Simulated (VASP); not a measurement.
# Li (P6/mmm) in VASP: notebook, part 2 of 3

VASP 6.6.1. The steps go on from the part before.

## 4. Relaxation of shape and atoms at fixed volume, PBE

This run uses another cell than the first one, of 15.21 Å³/atom.

File INCAR:

```
PREC = Accurate
ENCUT = 600
EDIFF = 1E-6
ISMEAR = -1
SIGMA = 0.08
LREAL = False
LASPH = True
NELM = 100
ALGO = Normal
ISIF = 4
LWAVE = False
LCHARG = False
GGA = PE
IBRION = 2
NSW = 50
EDIFFG = -0.005
```

File KPOINTS:

```
Automatic mesh
0
Gamma
  8 8 11
```

File POSCAR:

```
Li
1.0
    4.4738904461      0.0000000000      0.0000000000
   -2.2369452230      3.8745027801      0.0000000000
    0.0000000000      0.0000000000      2.6321584794
Li
3
Direct
    0.0000000000      0.0000000000      0.0000000000
    0.3333333333      0.6666666667      0.5000000000
    0.6666666667      0.3333333333      0.5000000000
```

Potentials or basis: VASP PAW PBE potentials, release 64 (Li_sv).

On the command line:

```console
> cat potpaw_PBE.64/Li_sv/POTCAR > POTCAR
> mpirun -np 1 vasp_std > vasp.out
```

OUTCAR:

```text
PREC = Accurate
   ENCUT = 600
   EDIFF = 1E-6
   ISMEAR = -1
   LREAL = False
   LASPH = True
   NELM = 100
   ISIF = 4
   GGA = PE
   IBRION = 2
   NSW = 50
   EDIFFG = -0.005

 ion  position               nearest neighbor table
   1  0.000  0.000  0.000-
   2  0.333  0.667  0.500-   3 2.58   3 2.58   3 2.58
   3  0.667  0.333  0.500-   2 2.58   2 2.58   2 2.58

  LATTYP: Found a hexagonal cell.
 ALAT       =     4.4738904461
 C/A-ratio  =     0.5883377144

  Lattice vectors:

 A1 = (   4.4738904461,   0.0000000000,   0.0000000000)
 A2 = (  -2.2369452230,   3.8745027801,   0.0000000000)
 A3 = (   0.0000000000,   0.0000000000,   2.6321584794)

Analysis of symmetry for initial positions (statically):
=====================================================================
 Subroutine PRICEL returns:
 Original cell was already a primitive cell.

 Routine SETGRP: Setting up the symmetry group for a
 hexagonal supercell.

 Subroutine GETGRP returns: Found 24 space group operations
 (whereof 24 operations were pure point group operations)
 out of a pool of 24 trial point group operations.

The static configuration has the point symmetry D_6h.

[... 171 lines left out ...]
  Total        1.8153139      1.8153139      1.6686230      0.0000000     -0.0000000      0.0000000
  in kB       63.7454159     63.7454159     58.5943123      0.0000000     -0.0000000      0.0000000
  external PRESSURE =      62.0283814 kB  Pullay stress =       0.0000000 kB
[... 61 lines left out ...]
--------------------------------------- Ionic step        3  -------------------------------------------

 number of electron       9.0000014 magnetization

 Free energy of the ion-electron system (eV)
  ---------------------------------------------------
  ext. energy  EPLUGINS =         0.00000000
  ---------------------------------------------------
  free energy    TOTEN  =        -5.44620892 eV

  energy without entropy =       -5.41882015  energy(sigma->0) =       -5.43251454

 E-fermi :   1.5483     XC(G=0):  -7.7838

 val. band max:        1.5267229780   @ k =   0.2500   0.0000   0.0909
 cond. band min:       1.5529919739   @ k =   0.3750   0.2500   0.3636
 fundamental gap:      0.0262689959
 Fermi energy:         1.5483261128

 k-point     1 :       0.0000    0.0000    0.0000
  band No.  band energies     occupation
      1     -44.6150      2.00000
      2     -44.5559      2.00000
      3     -44.4550      2.00000
      4      -2.3590      2.00000
      5       3.9326      0.00000
      6       3.9326      0.00000
      7       3.9841      0.00000
      8       3.9841      0.00000
[... 243 lines left out ...]
 k-point    24 :       0.3750   -0.0000    0.1818
  band No.  band energies     occupation
      1     -44.5879      2.00000
      2     -44.5610      2.00000
      3     -44.4482      2.00000
      4      -0.9213      2.00000
      5       0.7953      1.99984
      6       2.3711      0.00007
      7       5.7333      0.00000
      8       9.6449      0.00000

 [... further k-points ...]

------------------------ aborting loop because EDIFF is reached ----------------------------------------

  FORCE on cell =-STRESS in cart. coord.  units (eV):
  Direction    XX          YY          ZZ          XY          YZ          ZX
  --------------------------------------------------------------------------------------
  -------------------------------------------------------------------------------------
  Total        1.7637913      1.7637913      1.7542324      0.0000000      0.0000000     -0.0000000
  in kB       61.9361810     61.9361810     61.6005170      0.0000000      0.0000000     -0.0000000
  external PRESSURE =      61.8242930 kB  Pullay stress =       0.0000000 kB
[... 18 lines left out ...]
  FREE ENERGIE OF THE ION-ELECTRON SYSTEM (eV)
  ---------------------------------------------------
  free  energy   TOTEN  =        -5.4462089206 eV

  energy  without entropy=       -5.4188201525  energy(sigma->0) =       -5.43251454

 reached required accuracy - stopping structural energy minimisation
```

CONTCAR:

```text
Li
   1.00000000000000
     4.4880063295606369    0.0000000000067416    0.0000000000000000
    -2.2440031647243219    3.8867274937772418    0.0000000000000000
     0.0000000000000000   -0.0000000000000000    2.6156269469356386
  Li
     3
Direct
     0.0000000000000000    1.0000000000000000    0.0000000000000000
     0.3333333332999970    0.6666666667000030    0.5000000000000000
     0.6666666667000030    0.3333333332999970    0.5000000000000000

  0.00000000E+00  0.00000000E+00  0.00000000E+00
  0.00000000E+00  0.00000000E+00  0.00000000E+00
  0.00000000E+00  0.00000000E+00  0.00000000E+00
```

Wall time 14 s (1 thread of Intel Xeon 6975P-C (Granite Rapids), shared host); peak memory 0.17 GiB.

What came out:

- Free energy: -5.4462 eV
- Energy gained by relaxing: 0.2 meV/atom
- Ionic steps: 3
- Pressure after relaxing: 6.2 GPa
- Band gap on the k mesh: zero (an odd number of electrons rules out a gap without spin polarisation)

Step by step:
```csv
step,energy change (eV),largest force (eV/Å),pressure (GPa),volume (Å³)
1,0.0000,0.0000,6.20,45.63
2,-0.0002,0.0000,6.19,45.63
3,-0.0005,0.0000,6.18,45.63
```

Final structure:
```cif
data_structure
_symmetry_space_group_name_H-M 'P 1'
_symmetry_Int_Tables_number 1
_cell_length_a 4.4880
_cell_length_b 4.4880
_cell_length_c 2.6156
_cell_angle_alpha 90.000
_cell_angle_beta 90.000
_cell_angle_gamma 120.000
_cell_volume 45.63
loop_
_atom_site_label
_atom_site_type_symbol
_atom_site_fract_x
_atom_site_fract_y
_atom_site_fract_z
_atom_site_occupancy
Li1 Li 0.00000 0.00000 0.00000 1
Li2 Li 0.33333 0.66667 0.50000 1
Li3 Li 0.66667 0.33333 0.50000 1
```

Levels at points of the mesh, in eV from the Fermi level:
```
           k point  band 2  band 3  band 4  band 5  band 6  band 7
(0.00, 0.00, 0.00)  -46.10  -46.00   -3.91    2.38    2.38    2.44
(0.50, 0.00, 0.00)  -46.12  -46.01   -2.26   -2.23   -0.04    4.13
```

Caveat: the cutoff is under 1.25 times the usual one of these potentials, so pressure, stress and relaxed cells hold a basis-set (Pulay) error.

## 5. Relaxation of shape and atoms at fixed volume, PBE

This run uses another cell than the first one, of 17.24 Å³/atom.

File INCAR:

```
  PREC = Accurate
  ENCUT = 600
  EDIFF = 1E-6
  ISMEAR = -1
  SIGMA = 0.08
  LREAL = F
  LASPH = T
  NELM = 100
  ALGO = Normal
  ISIF = 4
  LWAVE = F
  LCHARG = F
  GGA = PE
  IBRION = 2
  NSW = 50
  EDIFFG = -0.005
```

KPOINTS is that of step 4.

File POSCAR:

```
Li
1.0
    4.6644942916      0.0000000000      0.0000000000
   -2.3322471458      4.0395705524      0.0000000000
    0.0000000000      0.0000000000      2.7442979102
Li
3
Direct
    0.0000000000      0.0000000000      0.0000000000
    0.3333333333      0.6666666667      0.5000000000
    0.6666666667      0.3333333333      0.5000000000
```

Potentials or basis: VASP PAW PBE potentials, release 64 (Li_sv).

On the command line:

```console
> cat potpaw_PBE.64/Li_sv/POTCAR > POTCAR
> mpirun -np 1 vasp_std > vasp.out
```

OUTCAR:

```text
PREC = Accurate
   ENCUT = 600
   EDIFF = 1E-6
   ISMEAR = -1
   LREAL = F
   LASPH = T
   NELM = 100
   ISIF = 4
   GGA = PE
   IBRION = 2
   NSW = 50
   EDIFFG = -0.005

 ion  position               nearest neighbor table
   1  0.000  0.000  0.000-
   2  0.333  0.667  0.500-
   3  0.667  0.333  0.500-

  LATTYP: Found a hexagonal cell.
 ALAT       =     4.6644942916
 C/A-ratio  =     0.5883377144

  Lattice vectors:

 A1 = (   4.6644942916,   0.0000000000,   0.0000000000)
 A2 = (  -2.3322471458,   4.0395705524,   0.0000000000)
 A3 = (   0.0000000000,   0.0000000000,   2.7442979102)

Analysis of symmetry for initial positions (statically):
=====================================================================
 Subroutine PRICEL returns:
 Original cell was already a primitive cell.

 Routine SETGRP: Setting up the symmetry group for a
 hexagonal supercell.

 Subroutine GETGRP returns: Found 24 space group operations
 (whereof 24 operations were pure point group operations)
 out of a pool of 24 trial point group operations.

The static configuration has the point symmetry D_6h.

Analysis of symmetry for dynamics (positions and initial velocities):
=====================================================================
 Subroutine PRICEL returns:
 Original cell was already a primitive cell.

 Routine SETGRP: Setting up the symmetry group for a
 hexagonal supercell.

 Subroutine GETGRP returns: Found 24 space group operations
 (whereof 24 operations were pure point group operations)
 out of a pool of 24 trial point group operations.

The dynamic configuration has the point symmetry D_6h.

 Subroutine INISYM returns: Found 24 space group operations
 (whereof 24 operations are pure point group operations),
 and found     1 'primitive' translations

----------------------------------------------------------------------------------------

                                     Primitive cell

  volume of cell :      51.7096

  direct lattice vectors                    reciprocal lattice vectors
     4.664494292  0.000000000  0.000000000     0.214385513  0.123775533  0.000000000
    -2.332247146  4.039570552  0.000000000     0.000000000  0.247551067  0.000000000
     0.000000000  0.000000000  2.744297910     0.000000000  0.000000000  0.364391926

  length of vectors
     4.664494292  4.664494292  2.744297910     0.247551067  0.247551067  0.364391926

  position of ions in fractional coordinates (direct lattice)
     0.000000000  0.000000000  0.000000000
     0.333333333  0.666666667  0.500000000
     0.666666667  0.333333333  0.500000000

  ion indices of the primitive-cell ions
   primitive index   ion index
                 1           1
                 2           2
                 3           3

----------------------------------------------------------------------------------------

 KPOINTS: Automatic mesh

Automatic generation of k-mesh.
 Grid dimensions read from file:
 generate k-points for:    8    8   11

[... 46 lines left out ...]
   number of dos      NEDOS =    301   number of ions     NIONS =      3
   total plane-waves  NPLWV =  38400
   dimension x,y,z NGX =    40 NGY =   40 NGZ =   24
   dimension x,y,z NGXF=    80 NGYF=   80 NGZF=   48
   ions per type =               3
   NGX,Y,Z   is equivalent  to a cutoff of  14.26, 14.26, 14.54 a.u.
   NGXF,Y,Z  is equivalent  to a cutoff of  28.51, 28.51, 29.08 a.u.
 SYSTEM =  unknown system
   PREC   = accura    normal or accurate (medium, high low for compatibility)
   ISTART =      0    job   : 0-new  1-cont  2-samecut
   ICHARG =      2    charge: 1-file 2-atom 10-const
   ISPIN  =      1    spin polarized calculation?
   LNONCOLLINEAR =      F non collinear calculations
   LSORBIT =      F    spin-orbit coupling
   LASPH  =      T    aspherical Exc in radial PAW
   ENCUT  =  600.0 eV  44.10 Ry    6.64 a.u.   9.32  9.32  5.48*2*pi/ulx,y,z
   NELM   =    100;   NELMIN=  2; NELMDL= -5     # of ELM steps
   EDIFF  = 0.1E-05   stopping-criterion for ELM
   LREAL  =      F    real-space projection
   EDIFFG = -.5E-02   stopping-criterion for IOM
   NSW    =     50    number of steps for IOM
   IBRION =      2    ionic relax: 0-MD 1-quasi-New 2-CG
   NFREE  =      1    steps in history (QN), initial steepest desc. (CG)
   ISIF   =      4    stress and relaxation
   ISYM   =      2    0-nonsym 1-usesym 2-fastsym
   POTIM  = 0.5000    time-step for ionic-motion
   TEBEG  =    0.0;   TEEND  =   0.0 temperature during run
   PSTRESS=    0.0 pullay stress
   NELECT =       9.0000    total number of electrons
   NUPDOWN=      -1.0000    fix difference up-down
   EMIN   =  10.00;   EMAX   =-10.00  energy-range for DOS
   EFERMI =   0.00;   METHOD = LEGACY
   ISMEAR =    -1;   SIGMA  =   0.08  broadening in eV -4-tet -1-fermi 0-gaus
   EFERMI_NEDOS =   21; number of points for ismear=-14 and -15
   IALGO  =     38    algorithm
   IMIX   =      4    mixing-type and parameters
     AMIX     =   0.40;   BMIX     =  1.00
     AMIX_MAG =   1.60;   BMIX_MAG =  1.00
  volume/ion in A,a.u.               =      17.24       116.32
  Fermi-wavevector in a.u.,A,eV,Ry     =   0.914040  1.727286 11.367254  0.835470
  Thomas-Fermi vector in A             =   2.038621
   LORBIT       =      0    0 simple, 1 ext, 2 COOP (PROOUT), +10 PAW based schemes
   GGA     = PE    functional components
   LHFCALC =     F    Hartree Fock is set to
   AEXX    =    0.0000 exact exchange contribution
   IVDW    =     0    specifies the selected vdW correction
   LEPSILON=     F    determine dielectric tensor
   LRPA    =     F    only Hartree local field effects (RPA)
 conjugate gradient relaxation of ions
 non-spin polarized calculation
  energy-cutoff  :      600.00
  volume of cell :       51.71
 maximum number of plane-waves:      1750
 NGX is ok and might be reduce to    40

--------------------------------------- Ionic step        1  -------------------------------------------

 number of electron       9.0000006 magnetization

 Free energy of the ion-electron system (eV)
  ---------------------------------------------------
  ext. energy  EPLUGINS =         0.00000000
  ---------------------------------------------------
  free energy    TOTEN  =        -5.61874514 eV

  energy without entropy =       -5.59002851  energy(sigma->0) =       -5.60438682

------------------------ aborting loop because EDIFF is reached ----------------------------------------

  FORCE on cell =-STRESS in cart. coord.  units (eV):
  Direction    XX          YY          ZZ          XY          YZ          ZX
  --------------------------------------------------------------------------------------
  -------------------------------------------------------------------------------------
  Total        0.9221560      0.9221560      0.8451307      0.0000000      0.0000000      0.0000000
  in kB       28.5722183     28.5722183     26.1856546      0.0000000      0.0000000      0.0000000
  external PRESSURE =      27.7766970 kB  Pullay stress =       0.0000000 kB
[... 61 lines left out ...]
--------------------------------------- Ionic step        3  -------------------------------------------

 number of electron       9.0000005 magnetization

 Free energy of the ion-electron system (eV)
  ---------------------------------------------------
  ext. energy  EPLUGINS =         0.00000000
  ---------------------------------------------------
  free energy    TOTEN  =        -5.61888338 eV

  energy without entropy =       -5.59023310  energy(sigma->0) =       -5.60455824

 E-fermi :   1.1241     XC(G=0):  -7.4516

 val. band max:        1.1038116769   @ k =   0.3750   0.2500   0.3636
 cond. band min:       1.1510057790   @ k =   0.5000  -0.0000   0.0000
 fundamental gap:      0.0471941021
 Fermi energy:         1.1241403804

 k-point     1 :       0.0000    0.0000    0.0000
  band No.  band energies     occupation
      1     -45.2183      2.00000
      2     -45.1806      2.00000
      3     -45.0712      2.00000
      4      -2.6482      2.00000
      5       3.3836      0.00000
      6       3.3836      0.00000
      7       3.4404      0.00000
      8       3.4404      0.00000
[... 243 lines left out ...]
 k-point    24 :       0.3750    0.0000    0.1818
  band No.  band energies     occupation
      1     -45.2018      2.00000
      2     -45.1841      2.00000
      3     -45.0665      2.00000
      4      -1.2599      2.00000
      5       0.3887      1.99980
      6       1.9425      0.00007
      7       4.8855      0.00000
      8       8.6406      0.00000

 [... further k-points ...]

------------------------ aborting loop because EDIFF is reached ----------------------------------------

  FORCE on cell =-STRESS in cart. coord.  units (eV):
  Direction    XX          YY          ZZ          XY          YZ          ZX
  --------------------------------------------------------------------------------------
  -------------------------------------------------------------------------------------
  Total        0.8962700      0.8962700      0.8900669      0.0000000      0.0000000      0.0000000
  in kB       27.7701638     27.7701638     27.5779637      0.0000000      0.0000000      0.0000000
  external PRESSURE =      27.7060971 kB  Pullay stress =       0.0000000 kB
[... 18 lines left out ...]
  FREE ENERGIE OF THE ION-ELECTRON SYSTEM (eV)
  ---------------------------------------------------
  free  energy   TOTEN  =        -5.6188833785 eV

  energy  without entropy=       -5.5902331014  energy(sigma->0) =       -5.60455824

 reached required accuracy - stopping structural energy minimisation
```

CONTCAR:

```text
Li
   1.00000000000000
     4.6722105247072143    0.0000000000000000    0.0000000000000000
    -2.3361052623536072    4.0462530063004181   -0.0000000000000000
     0.0000000000000000    0.0000000000000000    2.7352408883345549
  Li
     3
Direct
     0.0000000000000000    0.0000000000000000    0.0000000000000000
     0.3333333332999970    0.6666666667000030    0.5000000000000000
     0.6666666667000030    0.3333333332999970    0.5000000000000000

  0.00000000E+00  0.00000000E+00  0.00000000E+00
  0.00000000E+00  0.00000000E+00  0.00000000E+00
  0.00000000E+00  0.00000000E+00  0.00000000E+00
```

Run time: 17 s. Hardware: 1 thread of Intel Xeon 6975P-C (Granite Rapids), shared host; peak memory 0.18 GiB.

What came out:

| Property | Result |
| --- | --- |
| Free energy | -5.6189 eV |
| Energy gained by relaxing | 0.0 meV/atom |
| Ionic steps | 3 |
| Pressure after relaxing | 2.8 GPa |
| Band gap on the k mesh | zero (an odd number of electrons rules out a gap without spin polarisation) |

Step by step:
| step | energy change (eV) | largest force (eV/Å) | pressure (GPa) | volume (Å³) |
| --- | --- | --- | --- | --- |
| 1 | 0.0000 | 0.0000 | 2.78 | 51.71 |
| 2 | -0.0001 | 0.0000 | 2.77 | 51.71 |
| 3 | -0.0001 | 0.0000 | 2.77 | 51.71 |

Final structure:
```
CELL_PARAMETERS angstrom
4.67221 0.00000 0.00000
-2.33611 4.04625 0.00000
0.00000 0.00000 2.73524
ATOMIC_POSITIONS crystal
Li 0.00000 0.00000 0.00000
Li 0.33333 0.66667 0.50000
Li 0.66667 0.33333 0.50000
```

Caveat: the cutoff is under 1.25 times the usual one of these potentials, so pressure, stress and relaxed cells hold a basis-set (Pulay) error.

[end of part 2 of 3]

The gap in the log of VASP goes by the Fermi energy; the results here count the filled bands.